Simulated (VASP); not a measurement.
# Al (Fm-3m) in VASP: further runs

Al is run at these levels: PBEsol; tasks: single point.

All numbers are computed with VASP 6.6.1; they aren't measurements. Logs are shortened: lines on timing, memory, paths and dates and some standing lists are left out, and cuts for length are marked.

### 1 The cell of the first run

It takes space group Fm-3m (No. 225, cubic). The conventional cell has a = 4.079 Å, b = 4.079 Å, c = 4.079 Å, α = 90.00°, β = 90.00°, γ = 90.00°. Al (site symmetry m-3m) has 12 Al at 2.88 Å within 3.8 Å.

### 2 Single point, PBEsol

Contents of INCAR:

```
PREC = Accurate
ENCUT = 500
EDIFF = 1E-6
ISMEAR = -1
SIGMA = 0.1
LREAL = F
LASPH = T
NELM = 120
ALGO = Normal
ISIF = 2
LWAVE = F
LCHARG = F
GGA = PS
NBANDS = 8
GGA_COMPAT = F
```

Contents of KPOINTS:

```
Automatic mesh
0
Gamma
  27 27 27
```

Contents of POSCAR:

```
Al
1.0
    0.0000000000      2.0394608485      2.0394608485
    2.0394608485      0.0000000000      2.0394608485
    2.0394608485      2.0394608485      0.0000000000
Al
1
Direct
    0.0000000000      0.0000000000      0.0000000000
```

Potentials or basis: VASP PAW PBE potentials, release 64 (Al).

Launch:

```bash
$ cat potpaw_PBE.64/Al/POTCAR > POTCAR
$ mpirun -np 1 vasp_std > vasp.out
```

OUTCAR:

```text
PREC = Accurate
   ENCUT = 500
   EDIFF = 1E-6
   ISMEAR = -1
   LREAL = F
   LASPH = T
   NELM = 120
   ISIF = 2
   GGA = PS

 ion  position               nearest neighbor table
   1  0.000  0.000  0.000-

  LATTYP: Found a face centered cubic cell.
 ALAT       =     4.0789216970

  Lattice vectors:

 A1 = (   0.0000000000,   2.0394608485,   2.0394608485)
 A2 = (   2.0394608485,   0.0000000000,   2.0394608485)
 A3 = (   2.0394608485,   2.0394608485,   0.0000000000)

Analysis of symmetry for initial positions (statically):
=====================================================================
 Subroutine PRICEL returns:
 Original cell was already a primitive cell.

 Routine SETGRP: Setting up the symmetry group for a
 face centered cubic supercell.

 Subroutine GETGRP returns: Found 48 space group operations
 (whereof 48 operations were pure point group operations)
 out of a pool of 48 trial point group operations.

The static configuration has the point symmetry O_h .

Analysis of symmetry for dynamics (positions and initial velocities):
=====================================================================
 Subroutine PRICEL returns:
 Original cell was already a primitive cell.

 Routine SETGRP: Setting up the symmetry group for a
 face centered cubic supercell.

 Subroutine GETGRP returns: Found 48 space group operations
 (whereof 48 operations were pure point group operations)
 out of a pool of 48 trial point group operations.

The dynamic configuration has the point symmetry O_h .

 Subroutine INISYM returns: Found 48 space group operations
 (whereof 48 operations are pure point group operations),
 and found     1 'primitive' translations

----------------------------------------------------------------------------------------

                                     Primitive cell

  volume of cell :      16.9659

  direct lattice vectors                    reciprocal lattice vectors
     0.000000000  2.039460849  2.039460849    -0.245162833  0.245162833  0.245162833
     2.039460849  0.000000000  2.039460849     0.245162833 -0.245162833  0.245162833
     2.039460849  2.039460849  0.000000000     0.245162833  0.245162833 -0.245162833

  length of vectors
     2.884233192  2.884233192  2.884233192     0.424634483  0.424634483  0.424634483

  position of ions in fractional coordinates (direct lattice)
     0.000000000  0.000000000  0.000000000

  ion indices of the primitive-cell ions
   primitive index   ion index
                 1           1

----------------------------------------------------------------------------------------

 KPOINTS: Automatic mesh

Automatic generation of k-mesh.
 Grid dimensions read from file:
 generate k-points for:   27   27   27

 Generating k-lattice:

  Cartesian coordinates                     Fractional coordinates (reciprocal lattice)
    -0.009080105  0.009080105  0.009080105     0.037037037  0.000000000  0.000000000
     0.009080105 -0.009080105  0.009080105     0.000000000  0.037037037  0.000000000
     0.009080105  0.009080105 -0.009080105     0.000000000  0.000000000  0.037037037

  Length of vectors
     0.015727203  0.015727203  0.015727203

  Shift w.r.t. Gamma in fractional coordinates (k-lattice)
     0.000000000  0.000000000  0.000000000

 Subroutine IBZKPT returns following result:
 ===========================================

 Found    560 irreducible k-points:

 Following reciprocal coordinates:
            Coordinates               Weight
  0.000000  0.000000  0.000000      1.000000
  0.037037  0.000000  0.000000      8.000000
  0.074074  0.000000  0.000000      8.000000
  0.111111  0.000000  0.000000      8.000000
  0.148148  0.000000  0.000000      8.000000
  0.185185  0.000000  0.000000      8.000000
[... 16 lines left out ...]
  0.333333  0.037037  0.000000     24.000000
  0.370370  0.037037  0.000000     24.000000
 [... further k-points ...]
   k-points           NKPTS =    560   k-points in BZ     NKDIM =    560   number of bands    NBANDS=      8
   number of dos      NEDOS =    301   number of ions     NIONS =      1
   total plane-waves  NPLWV =  13824
   dimension x,y,z NGX =    24 NGY =   24 NGZ =   24
   dimension x,y,z NGXF=    48 NGYF=   48 NGZF=   48
   ions per type =               1
   NGX,Y,Z   is equivalent  to a cutoff of  13.83, 13.83, 13.83 a.u.
   NGXF,Y,Z  is equivalent  to a cutoff of  27.67, 27.67, 27.67 a.u.
 SYSTEM =  unknown system
   PREC   = accura    normal or accurate (medium, high low for compatibility)
   ISTART =      0    job   : 0-new  1-cont  2-samecut
   ICHARG =      2    charge: 1-file 2-atom 10-const
   ISPIN  =      1    spin polarized calculation?
   LNONCOLLINEAR =      F non collinear calculations
   LSORBIT =      F    spin-orbit coupling
   LASPH  =      T    aspherical Exc in radial PAW
   ENCUT  =  500.0 eV  36.75 Ry    6.06 a.u.   5.26  5.26  5.26*2*pi/ulx,y,z
   NELM   =    120;   NELMIN=  2; NELMDL= -5     # of ELM steps
   EDIFF  = 0.1E-05   stopping-criterion for ELM
   LREAL  =      F    real-space projection
   EDIFFG = 0.1E-04   stopping-criterion for IOM
   NSW    =      0    number of steps for IOM
   IBRION =     -1    ionic relax: 0-MD 1-quasi-New 2-CG
   NFREE  =      0    steps in history (QN), initial steepest desc. (CG)
   ISIF   =      2    stress and relaxation
   ISYM   =      2    0-nonsym 1-usesym 2-fastsym
   POTIM  = 0.5000    time-step for ionic-motion
   TEBEG  =    0.0;   TEEND  =   0.0 temperature during run
   PSTRESS=    0.0 pullay stress
   NELECT =       3.0000    total number of electrons
   NUPDOWN=      -1.0000    fix difference up-down
   EMIN   =  10.00;   EMAX   =-10.00  energy-range for DOS
   EFERMI =   0.00;   METHOD = LEGACY
   ISMEAR =    -1;   SIGMA  =   0.10  broadening in eV -4-tet -1-fermi 0-gaus
   EFERMI_NEDOS =   21; number of points for ismear=-14 and -15
   IALGO  =     38    algorithm
   IMIX   =      4    mixing-type and parameters
     AMIX     =   0.40;   BMIX     =  1.00
     AMIX_MAG =   1.60;   BMIX_MAG =  1.00
  volume/ion in A,a.u.               =      16.97       114.49
  Fermi-wavevector in a.u.,A,eV,Ry     =   0.918875  1.736422 11.487830  0.844332
  Thomas-Fermi vector in A             =   2.044006
   LORBIT       =      0    0 simple, 1 ext, 2 COOP (PROOUT), +10 PAW based schemes
   GGA     = PS    functional components
   LHFCALC =     F    Hartree Fock is set to
   AEXX    =    0.0000 exact exchange contribution
   IVDW    =     0    specifies the selected vdW correction
   LEPSILON=     F    determine dielectric tensor
   LRPA    =     F    only Hartree local field effects (RPA)
 non-spin polarized calculation
  energy-cutoff  :      500.00
  volume of cell :       16.97
 maximum number of plane-waves:       444
 NGX is ok and might be reduce to    24

 number of electron       3.0000000 magnetization

 Free energy of the ion-electron system (eV)
  ---------------------------------------------------
  ext. energy  EPLUGINS =         0.00000000
  ---------------------------------------------------
  free energy    TOTEN  =        -4.09054470 eV

  energy without entropy =       -4.07716555  energy(sigma->0) =       -4.08385513

 E-fermi :   7.6543     XC(G=0): -10.1559

 val. band max:        7.6521763801   @ k =  -0.3333   0.4444   0.1481
 cond. band min:       7.6551897446   @ k =   0.4815   0.2593   0.0000
 fundamental gap:      0.0030133644
 Fermi energy:         7.6543413105

 k-point     1 :       0.0000    0.0000    0.0000
  band No.  band energies     occupation
      1      -3.2759      2.00000
      2      20.1063      0.00000
      3      20.1063      0.00000
      4      20.1063      0.00000
      5      21.3897      0.00000
      6      21.3897      0.00000
      7      21.3897      0.00000
      8      23.9455      0.00000

 k-point     2 :       0.0370    0.0000    0.0000
  band No.  band energies     occupation
      1      -3.2393      2.00000
      2      19.2539      0.00000
      3      19.9311      0.00000
      4      19.9311      0.00000
      5      21.6215      0.00000
      6      21.6215      0.00000
      7      21.8315      0.00000
      8      24.3299      0.00000

 k-point     3 :       0.0741    0.0000    0.0000
  band No.  band energies     occupation
      1      -3.1295      2.00000
      2      17.8595      0.00000
      3      19.5899      0.00000
      4      19.5899      0.00000
      5      22.1036      0.00000
      6      22.1280      0.00000
      7      22.1280      0.00000
      8      25.3768      0.00000

 k-point     4 :       0.1111    0.0000    0.0000
  band No.  band energies     occupation
      1      -2.9468      2.00000
      2      16.3876      0.00000
      3      19.2412      0.00000
      4      19.2412      0.00000
      5      22.1114      0.00000
      6      22.7274      0.00000
      7      22.7274      0.00000
      8      25.2807      0.00000

 k-point     5 :       0.1481    0.0000    0.0000
  band No.  band energies     occupation
      1      -2.6913      2.00000
      2      14.9155      0.00000
      3      18.9298      0.00000
      4      18.9298      0.00000
      5      22.0223      0.00000
      6      23.2509      0.00000
      7      23.2509      0.00000
      8      24.7198      0.00000

 k-point     6 :       0.1852    0.0000    0.0000
  band No.  band energies     occupation
      1      -2.3635      2.00000
      2      13.4700      0.00000
      3      18.6694      0.00000
      4      18.6694      0.00000
      5      21.9090      0.00000
      6      23.1876      0.00000
      7      23.1876      0.00000
      8      24.8240      0.00000

 k-point     7 :       0.2222    0.0000    0.0000
  band No.  band energies     occupation
      1      -1.9639      2.00000
      2      12.0641      0.00000
      3      18.4653      0.00000
      4      18.4653      0.00000
      5      21.8064      0.00000
      6      22.6146      0.00000
      7      22.6146      0.00000
      8      25.5344      0.00000

 k-point     8 :       0.2593    0.0000    0.0000
  band No.  band energies     occupation
      1      -1.4931      2.00000
      2      10.7054      0.00000
      3      18.3201      0.00000
      4      18.3201      0.00000
      5      21.7346      0.00000
      6      21.9680      0.00000
      7      21.9680      0.00000
      8      25.9234      0.00000

 k-point     9 :       0.2963    0.0000    0.0000
  band No.  band energies     occupation
      1      -0.9516      2.00000
      2       9.3984      0.00000
      3      18.2348      0.00000
      4      18.2348      0.00000
      5      21.3442      0.00000
      6      21.3442      0.00000
      7      21.7065      0.00000
      8      25.2853      0.00000

 k-point    10 :       0.3333    0.0000    0.0000
  band No.  band energies     occupation
      1      -0.3404      2.00000
      2       8.1467      0.01443
      3      18.2101      0.00000
      4      18.2101      0.00000
      5      20.7662      0.00000
      6      20.7662      0.00000
      7      21.7307      0.00000
      8      24.6819      0.00000
[... 78 lines left out ...]
 k-point    18 :       0.1481    0.0370    0.0000
  band No.  band energies     occupation
      1      -2.7521      2.00000
      2      15.4217      0.00000
      3      18.3257      0.00000
      4      19.3292      0.00000
      5      22.2209      0.00000
      6      22.5704      0.00000
      7      23.8247      0.00000
      8      23.8886      0.00000

 k-point    19 :       0.1852    0.0370    0.0000
  band No.  band energies     occupation
      1      -2.4485      2.00000
      2      13.9702      0.00000
      3      18.0377      0.00000
      4      19.0835      0.00000
      5      22.2527      0.00000
      6      22.5816      0.00000
      7      23.6874      0.00000
      8      24.0084      0.00000

 k-point    20 :       0.2222    0.0370    0.0000
  band No.  band energies     occupation
      1      -2.0728      2.00000
      2      12.5529      0.00000
      3      17.8088      0.00000
      4      18.8765      0.00000
      5      21.8640      0.00000
      6      22.3065      0.00000
      7      23.5564      0.00000
      8      24.3064      0.00000

 k-point    21 :       0.2593    0.0370    0.0000
  band No.  band energies     occupation
      1      -1.6257      2.00000
      2      11.1797      0.00000
      3      17.6401      0.00000
      4      18.7204      0.00000
      5      21.2178      0.00000
      6      22.1953      0.00000
      7      22.9345      0.00000
      8      25.1258      0.00000

 k-point    22 :       0.2963    0.0370    0.0000
  band No.  band energies     occupation
      1      -1.1078      2.00000
      2       9.8562      0.00000
      3      17.5323      0.00000
      4      18.6207      0.00000
      5      20.5708      0.00000
      6      22.1458      0.00000
      7      22.3109      0.00000
      8      25.5891      0.00000

 k-point    23 :       0.3333    0.0370    0.0000
  band No.  band energies     occupation
      1      -0.5199      2.00000
      2       8.5867      0.00018
      3      17.4859      0.00000
      4      18.5797      0.00000
      5      19.9672      0.00000
      6      21.7239      0.00000
      7      22.1489      0.00000
      8      25.1247      0.00000

 k-point    24 :       0.3704    0.0370    0.0000
  band No.  band energies     occupation
      1       0.1372      2.00000
      2       7.3738      1.88590
      3      17.5012      0.00000
      4      18.5980      0.00000
      5      19.4189      0.00000
      6      21.1864      0.00000
      7      22.2080      0.00000
      8      24.5782      0.00000

 [... further k-points ...]
[... 5 lines left out ...]
  --------------------------------------------------------------------------------------
  -------------------------------------------------------------------------------------
  Total       -0.3630114     -0.3630114     -0.3630114     -0.0000000     -0.0000000      0.0000000
  in kB      -34.2810962    -34.2810962    -34.2810962     -0.0000000     -0.0000000      0.0000000
  external PRESSURE =     -34.2810962 kB  Pullay stress =       0.0000000 kB

 VOLUME and BASIS-vectors are now :
 -----------------------------------------------------------------------------
  energy-cutoff  :      500.00
  volume of cell :       16.97
      direct lattice vectors                 reciprocal lattice vectors
     0.000000000  2.039460849  2.039460849    -0.245162833  0.245162833  0.245162833
     2.039460849  0.000000000  2.039460849     0.245162833 -0.245162833  0.245162833
     2.039460849  2.039460849  0.000000000     0.245162833  0.245162833 -0.245162833

 POSITION                                       TOTAL-FORCE (eV/Angst)
 -----------------------------------------------------------------------------------
      0.00000      0.00000      0.00000         0.000000      0.000000      0.000000
 -----------------------------------------------------------------------------------
    total drift:                               -0.000000     -0.000000     -0.000000

  FREE ENERGIE OF THE ION-ELECTRON SYSTEM (eV)
  ---------------------------------------------------
  free  energy   TOTEN  =        -4.0905447034 eV

  energy  without entropy=       -4.0771655536  energy(sigma->0) =       -4.08385513
```

Wall time 25 s (1 thread of Intel Xeon (Emerald Rapids), shared host); peak memory 0.18 GiB.

Results:

```yaml
Free_energy: -4.0905 eV
Pressure: -3.4 GPa
Band_gap_on_the_k_mesh: zero (an odd number of electrons rules out a gap without spin polarisation)
```

Levels at points of the mesh, in eV from the Fermi level:
```
           k point  band 1  band 2  band 3  band 4  band 5  band 6
(0.00, 0.00, 0.00)  -10.93   12.45   12.45   12.45   13.74   13.74
```

Caveat: the cell stands under tension; the PAW data sets were made with another functional, which shifts forces and pressure a little.

### 3 Single point, PBEsol

This run uses another cell than the first one, of 15.98 Å³/atom.

Contents of INCAR:

```
  PREC = Accurate
  ENCUT = 500
  EDIFF = 1E-6
  ISMEAR = -1
  SIGMA = 0.1
  LREAL = F
  LASPH = T
  NELM = 120
  ALGO = Normal
  ISIF = 2
  LWAVE = F
  LCHARG = F
  GGA = PS
  NBANDS = 8
  GGA_COMPAT = F
```

Contents of KPOINTS:

```
regular mesh
0
Gamma
  27 27 27
```

Contents of POSCAR:

```
Al
1.0
    0.0000000000      1.9990648170      1.9990648170
    1.9990648170      0.0000000000      1.9990648170
    1.9990648170      1.9990648170      0.0000000000
Al
1
Direct
    0.0000000000      0.0000000000      0.0000000000
```

Potentials or basis: VASP PAW PBE potentials, release 64 (Al).

Launch:

```bash
$ cat potpaw_PBE.64/Al/POTCAR > POTCAR
$ mpirun -np 1 vasp_std > vasp.out
```

Wall time 43 s (1 thread of Intel Xeon 8481C, shared host); peak memory 0.18 GiB.

Results (log left out):

```yaml
Free_energy: -4.0983 eV
Pressure: 1.2 GPa
Band_gap_on_the_k_mesh: zero (an odd number of electrons rules out a gap without spin polarisation)
```

Levels at points of the mesh, in eV from the Fermi level:
```tsv
k point	band 1	band 2	band 3	band 4	band 5
(0.00, 0.00, 0.00)	-11.35	12.78	12.78	12.78	14.52
```

Caveat: the PAW data sets were made with another functional, which shifts forces and pressure a little.

### 4 Single point, PBEsol

This run uses another cell than the first one, of 17.46 Å³/atom.

Contents of INCAR:

```
PREC     = Accurate       # precision mode
ENCUT    = 500            # plane-wave cutoff, eV
EDIFF    = 1E-6           # SCF threshold, eV
ISMEAR   = -1             # smearing method
SIGMA    = 0.1            # smearing width, eV
LREAL    = F              # projectors in reciprocal space
LASPH    = T              # aspherical terms in the spheres
NELM     = 120            # most SCF steps
ALGO     = Normal         # electronic algorithm
ISIF     = 2              # what is computed and relaxed
LWAVE    = F              # write WAVECAR
LCHARG   = F              # write CHGCAR
GGA      = PS             # functional
NBANDS   = 8              # bands
GGA_COMPAT= F
```

KPOINTS is that of step 3.

Contents of POSCAR:

```
Al
1.0
    0.0000000000      2.0590722520      2.0590722520
    2.0590722520      0.0000000000      2.0590722520
    2.0590722520      2.0590722520      0.0000000000
Al
1
Direct
    0.0000000000      0.0000000000      0.0000000000
```

Launch:

```bash
$ cat potpaw_PBE.64/Al/POTCAR > POTCAR
$ mpirun -np 1 vasp_std > vasp.out
```

It took 43 s on 1 thread of Intel Xeon 8481C, shared host; peak memory 0.18 GiB.

Results (log left out):

```
Free energy            : -4.0772 eV
Pressure               : -5.2 GPa
Band gap on the k mesh : zero (an odd number of electrons rules out a gap without spin polarisation)
```

Levels at points of the mesh, in eV from the Fermi level:
```
           k point  band 1  band 2  band 3  band 4  band 5
(0.00, 0.00, 0.00)  -10.73   12.30   12.30   12.30   13.38
```

Caveat: the cell stands under tension; the PAW data sets were made with another functional, which shifts forces and pressure a little.

### 5 Summary

| cell | gap on the mesh (eV) | pressure (GPa) |
| --- | --- | --- |
| a = 2.884 Å, angles 60.0°, 1 atom | none | -3.4 |
| a = 2.827 Å, angles 60.0°, 1 atom | none | 1.2 |
| a = 2.912 Å, angles 60.0°, 1 atom | none | -5.2 |

Alike in all rows: task single point; level PBEsol; potentials or basis VASP PAW PBE potentials, release 64 (Al); no spin polarisation; k mesh 27 × 27 × 27; cutoff (eV) 500; smearing fermi-dirac 0.1 eV.

Caveats: the PAW data sets were made with another functional, which shifts forces and pressure a little; the cell stands under tension (at least some runs).

Total energies depend on the potentials used, so only differences within one code and one set of settings carry meaning.

The gap in the log of VASP goes by the Fermi energy; the results here count the filled bands.